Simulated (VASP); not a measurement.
# TiN (Fm-3m) in VASP: single point with PBEsol

Aim: the single point of TiN with PBEsol.

Program: VASP 6.6.1. These are calculated values, not measurements. Logs are shortened: lines on timing, memory, paths and dates and some standing lists are left out, and cuts for length are marked.

## Step 1: The cell of the first run

Symmetry: Fm-3m, No. 225, cubic system. Conventional cell: a = 4.238 Å, b = 4.238 Å, c = 4.238 Å, α = 90.00°, β = 90.00°, γ = 90.00°. Ti (site symmetry m-3m) has 6 N at 2.12 Å within 2.8 Å. Within 2.8 Å of N (site symmetry m-3m) lie 6 Ti at 2.12 Å.

## Step 2: Single point, PBEsol, collinear spin

Contents of INCAR:

```
SYSTEM = TiN
PREC = Accurate ; ENCUT = 600
EDIFF = 1E-6 ; ISMEAR = -1
SIGMA = 0.003 ; LREAL = .FALSE.
LASPH = .TRUE. ; NELM = 200
ALGO = Normal ; ISIF = 2
LWAVE = .FALSE. ; LCHARG = .TRUE.
ISPIN = 2 ; MAGMOM = 1 0
LORBIT = 11 ; LMAXMIX = 4
GGA = PS ; LELF = .TRUE.
LVHAR = .TRUE. ; NBANDS = 20
GGA_COMPAT = .FALSE.
```

Contents of KPOINTS:

```
regular mesh
0
G
  9 9 9
  0 0 0
```

Contents of POSCAR:

```
TiN
1.0
    0.0000000000      2.1190000000      2.1190000000
    2.1190000000      0.0000000000      2.1190000000
    2.1190000000      2.1190000000      0.0000000000
Ti N
1 1
Direct
    0.0000000000      0.0000000000      0.0000000000
    0.5000000000      0.5000000000      0.5000000000
```

Potentials or basis: VASP PAW PBE potentials, release 64 (Ti_sv, N).

Started as:

```
> cat potpaw_PBE.64/Ti_sv/POTCAR potpaw_PBE.64/N/POTCAR > POTCAR
> mpirun -np 1 vasp_std > vasp.out
```

OUTCAR:

```text
SYSTEM = TiN
   PREC = Accurate
   ENCUT = 600
   EDIFF = 1E-6
   ISMEAR = -1
   LREAL = .FALSE.
   LASPH = .TRUE.
   NELM = 200
   ISIF = 2
   ISPIN = 2
   LORBIT = 11
   GGA = PS

 ion  position               nearest neighbor table
   1  0.000  0.000  0.000-   2 2.12   2 2.12   2 2.12   2 2.12   2 2.12   2 2.12
   2  0.500  0.500  0.500-   1 2.12   1 2.12   1 2.12   1 2.12   1 2.12   1 2.12

  LATTYP: Found a face centered cubic cell.
 ALAT       =     4.2380000000

  Lattice vectors:

 A1 = (   0.0000000000,   2.1190000000,   2.1190000000)
 A2 = (   2.1190000000,   0.0000000000,   2.1190000000)
 A3 = (   2.1190000000,   2.1190000000,   0.0000000000)

Analysis of symmetry for initial positions (statically):
=====================================================================
 Subroutine PRICEL returns:
 Original cell was already a primitive cell.

 Routine SETGRP: Setting up the symmetry group for a
 face centered cubic supercell.

 Subroutine GETGRP returns: Found 48 space group operations
 (whereof 48 operations were pure point group operations)
 out of a pool of 48 trial point group operations.

The static configuration has the point symmetry O_h .

Analysis of symmetry for dynamics (positions and initial velocities):
=====================================================================
 Subroutine PRICEL returns:
 Original cell was already a primitive cell.

 Routine SETGRP: Setting up the symmetry group for a
 face centered cubic supercell.

 Subroutine GETGRP returns: Found 48 space group operations
 (whereof 48 operations were pure point group operations)
 out of a pool of 48 trial point group operations.

The dynamic configuration has the point symmetry O_h .

Analysis of structural, dynamic, and magnetic symmetry:
=====================================================================
 Subroutine PRICEL returns:
 Original cell was already a primitive cell.

 Routine SETGRP: Setting up the symmetry group for a
 face centered cubic supercell.

 Subroutine GETGRP returns: Found 48 space group operations
 (whereof 48 operations were pure point group operations)
 out of a pool of 48 trial point group operations.

The overall configuration has the point symmetry O_h .

 Subroutine INISYM returns: Found 48 space group operations
 (whereof 48 operations are pure point group operations),
 and found     1 'primitive' translations

----------------------------------------------------------------------------------------

                                     Primitive cell

  volume of cell :      19.0293

  direct lattice vectors                    reciprocal lattice vectors
     0.000000000  2.119000000  2.119000000    -0.235960359  0.235960359  0.235960359
     2.119000000  0.000000000  2.119000000     0.235960359 -0.235960359  0.235960359
     2.119000000  2.119000000  0.000000000     0.235960359  0.235960359 -0.235960359

  length of vectors
     2.996718539  2.996718539  2.996718539     0.408695330  0.408695330  0.408695330

  position of ions in fractional coordinates (direct lattice)
     0.000000000  0.000000000  0.000000000
     0.500000000  0.500000000  0.500000000

  ion indices of the primitive-cell ions
   primitive index   ion index
                 1           1
                 2           2

----------------------------------------------------------------------------------------

 KPOINTS: regular mesh

Automatic generation of k-mesh.
 Grid dimensions read from file:
 generate k-points for:    9    9    9

 Generating k-lattice:

  Cartesian coordinates                     Fractional coordinates (reciprocal lattice)
    -0.026217818  0.026217818  0.026217818     0.111111111  0.000000000  0.000000000
     0.026217818 -0.026217818  0.026217818     0.000000000  0.111111111  0.000000000
     0.026217818  0.026217818 -0.026217818     0.000000000  0.000000000  0.111111111

  Length of vectors
     0.045410592  0.045410592  0.045410592

  Shift w.r.t. Gamma in fractional coordinates (k-lattice)
     0.000000000  0.000000000  0.000000000

 Subroutine IBZKPT returns following result:
 ===========================================

 Found     35 irreducible k-points:

 Following reciprocal coordinates:
            Coordinates               Weight
  0.000000  0.000000  0.000000      1.000000
  0.111111  0.000000  0.000000      8.000000
  0.222222  0.000000  0.000000      8.000000
  0.333333  0.000000  0.000000      8.000000
  0.444444  0.000000  0.000000      8.000000
  0.111111  0.111111  0.000000      6.000000
[... 16 lines left out ...]
 -0.333333  0.333333  0.000000     12.000000
  0.444444  0.444444  0.000000      6.000000
 [... further k-points ...]
   k-points           NKPTS =     35   k-points in BZ     NKDIM =     35   number of bands    NBANDS=     20
   number of dos      NEDOS =    301   number of ions     NIONS =      2
   total plane-waves  NPLWV =  13824
   dimension x,y,z NGX =    24 NGY =   24 NGZ =   24
   dimension x,y,z NGXF=    48 NGYF=   48 NGZF=   48
   ions per type =               1   1
   NGX,Y,Z   is equivalent  to a cutoff of  13.31, 13.31, 13.31 a.u.
   NGXF,Y,Z  is equivalent  to a cutoff of  26.63, 26.63, 26.63 a.u.
 SYSTEM =  TiN
   PREC   = accura    normal or accurate (medium, high low for compatibility)
   ISTART =      0    job   : 0-new  1-cont  2-samecut
   ICHARG =      2    charge: 1-file 2-atom 10-const
   ISPIN  =      2    spin polarized calculation?
   LNONCOLLINEAR =      F non collinear calculations
   LSORBIT =      F    spin-orbit coupling
   LASPH  =      T    aspherical Exc in radial PAW
   ENCUT  =  600.0 eV  44.10 Ry    6.64 a.u.   5.99  5.99  5.99*2*pi/ulx,y,z
   NELM   =    200;   NELMIN=  2; NELMDL= -5     # of ELM steps
   EDIFF  = 0.1E-05   stopping-criterion for ELM
   LREAL  =      F    real-space projection
   EDIFFG = 0.1E-04   stopping-criterion for IOM
   NSW    =      0    number of steps for IOM
   IBRION =     -1    ionic relax: 0-MD 1-quasi-New 2-CG
   NFREE  =      0    steps in history (QN), initial steepest desc. (CG)
   ISIF   =      2    stress and relaxation
   ISYM   =      2    0-nonsym 1-usesym 2-fastsym
   POTIM  = 0.5000    time-step for ionic-motion
   TEBEG  =    0.0;   TEEND  =   0.0 temperature during run
   PSTRESS=    0.0 pullay stress
   NELECT =      17.0000    total number of electrons
   NUPDOWN=      -1.0000    fix difference up-down
   EMIN   =  10.00;   EMAX   =-10.00  energy-range for DOS
   EFERMI =   0.00;   METHOD = LEGACY
   ISMEAR =    -1;   SIGMA  =   0.00  broadening in eV -4-tet -1-fermi 0-gaus
   EFERMI_NEDOS =   21; number of points for ismear=-14 and -15
   IALGO  =     38    algorithm
   IMIX   =      4    mixing-type and parameters
     AMIX     =   0.40;   BMIX     =  1.00
     AMIX_MAG =   1.60;   BMIX_MAG =  1.00
  volume/ion in A,a.u.               =       9.51        64.21
  Fermi-wavevector in a.u.,A,eV,Ry     =   1.576704  2.979539 33.824024  2.485996
  Thomas-Fermi vector in A             =   2.677497
   LORBIT       =     11    0 simple, 1 ext, 2 COOP (PROOUT), +10 PAW based schemes
   GGA     = PS    functional components
   LHFCALC =     F    Hartree Fock is set to
   AEXX    =    0.0000 exact exchange contribution
   IVDW    =     0    specifies the selected vdW correction
   LEPSILON=     F    determine dielectric tensor
   LRPA    =     F    only Hartree local field effects (RPA)
 spin polarized calculation
  energy-cutoff  :      600.00
  volume of cell :       19.03
 maximum number of plane-waves:       650
   NGX = 11   NGY = 11   NGZ = 11

 number of electron      17.0000001 magnetization      -0.0018031

 number of electron      17.0000001 magnetization       0.0001652

 Free energy of the ion-electron system (eV)
  ---------------------------------------------------
  ext. energy  EPLUGINS =         0.00000000
  ---------------------------------------------------
  free energy    TOTEN  =       -20.77973377 eV

  energy without entropy =      -20.77967883  energy(sigma->0) =      -20.77970630

 E-fermi :  11.3360     XC(G=0): -13.2375

 val. band max:       11.2349387033   @ k =   0.1111   0.0000   0.0000
 cond. band min:      11.3462552378   @ k =   0.4444   0.2222   0.1111
 fundamental gap:      0.1113165345
 Fermi energy:        11.3359918067

 spin component 1

 k-point     1 :       0.0000    0.0000    0.0000
  band No.  band energies     occupation
      1     -46.2692      1.00000
      2     -22.3468      1.00000
      3     -22.3468      1.00000
      4     -22.3468      1.00000
      5      -5.7091      1.00000
      6       9.3266      1.00000
[... 12 lines left out ...]
     19      38.3447      0.00000
     20      38.3447      0.00000
[... 507 lines left out ...]
 k-point    24 :       0.4444    0.4444    0.0000
  band No.  band energies     occupation
      1     -46.1403      1.00000
      2     -22.8838      1.00000
      3     -22.5518      1.00000
      4     -22.5518      1.00000
      5      -4.2661      1.00000
      6       5.3796      1.00000
[... 12 lines left out ...]
     19      37.3857      0.00000
     20      40.2267      0.00000

 [... further k-points ...]

 spin component 2

 k-point     1 :       0.0000    0.0000    0.0000
  band No.  band energies     occupation
      1     -46.2692      1.00000
      2     -22.3468      1.00000
      3     -22.3468      1.00000
      4     -22.3468      1.00000
      5      -5.7090      1.00000
      6       9.3267      1.00000
[... 12 lines left out ...]
     19      38.3449      0.00000
     20      38.3449      0.00000
[... 507 lines left out ...]
 k-point    24 :       0.4444    0.4444    0.0000
  band No.  band energies     occupation
      1     -46.1402      1.00000
      2     -22.8838      1.00000
      3     -22.5517      1.00000
      4     -22.5517      1.00000
      5      -4.2661      1.00000
      6       5.3797      1.00000
[... 12 lines left out ...]
     19      37.3859      0.00000
     20      40.2269      0.00000

 [... further k-points ...]

------------------------ aborting loop because EDIFF is reached ----------------------------------------

  FORCE on cell =-STRESS in cart. coord.  units (eV):
  Direction    XX          YY          ZZ          XY          YZ          ZX
  --------------------------------------------------------------------------------------
  -------------------------------------------------------------------------------------
  Total       -0.7867946     -0.7867946     -0.7867946      0.0000000     -0.0000000      0.0000000
  in kB      -66.2443892    -66.2443892    -66.2443892      0.0000000     -0.0000000      0.0000000
  external PRESSURE =     -66.2443892 kB  Pullay stress =       0.0000000 kB

 VOLUME and BASIS-vectors are now :
 -----------------------------------------------------------------------------
  energy-cutoff  :      600.00
  volume of cell :       19.03
      direct lattice vectors                 reciprocal lattice vectors
     0.000000000  2.119000000  2.119000000    -0.235960359  0.235960359  0.235960359
     2.119000000  0.000000000  2.119000000     0.235960359 -0.235960359  0.235960359
     2.119000000  2.119000000  0.000000000     0.235960359  0.235960359 -0.235960359

 POSITION                                       TOTAL-FORCE (eV/Angst)
 -----------------------------------------------------------------------------------
      0.00000      0.00000      0.00000         0.000000     -0.000000      0.000000
      2.11900      2.11900      2.11900        -0.000000      0.000000     -0.000000
 -----------------------------------------------------------------------------------
    total drift:                                0.000000     -0.000000     -0.000000

  FREE ENERGIE OF THE ION-ELECTRON SYSTEM (eV)
  ---------------------------------------------------
  free  energy   TOTEN  =       -20.7797337662 eV

  energy  without entropy=      -20.7796788295  energy(sigma->0) =      -20.77970630

 total charge

# of ion       s       p       d       tot
------------------------------------------
    1        2.186   6.234   1.980  10.399
    2        1.236   2.486   0.000   3.722
--------------------------------------------------
tot          3.422   8.719   1.980  14.122

 magnetization (x)

# of ion       s       p       d       tot
------------------------------------------
    1        0.000  -0.000   0.000   0.000
    2       -0.000   0.000   0.000   0.000
--------------------------------------------------
tot          0.000   0.000   0.000   0.000
```

It took 24 s on 1 thread of Intel Xeon 8481C, shared host; peak memory 0.16 GiB.

Results:

```
Free energy                                           : -20.7797 eV
Pressure                                              : -6.6 GPa
Net moment                                            : 0.00 μB per cell
Valence electrons inside the program's atomic spheres : Ti 10.40; N 3.72
```

Levels at points of the mesh, in eV from the Fermi level:
Spin up:
| k point | band 5 | band 6 | band 7 | band 8 | band 9 | band 10 | band 11 | band 12 | band 13 | band 14 |
| --- | --- | --- | --- | --- | --- | --- | --- | --- | --- | --- |
| (0.00, 0.00, 0.00) | -17.05 | -2.01 | -2.01 | -2.01 | -0.63 | -0.63 | -0.63 | 0.58 | 0.58 | 5.42 |
Spin down:
| k point | band 6 | band 7 | band 8 | band 9 | band 10 | band 11 | band 12 | band 13 |
| --- | --- | --- | --- | --- | --- | --- | --- | --- |
| (0.00, 0.00, 0.00) | -2.01 | -2.01 | -2.01 | -0.63 | -0.63 | -0.63 | 0.58 | 0.58 |

Caveat: the cell stands under tension; the PAW data sets were made with another functional, which shifts forces and pressure a little.
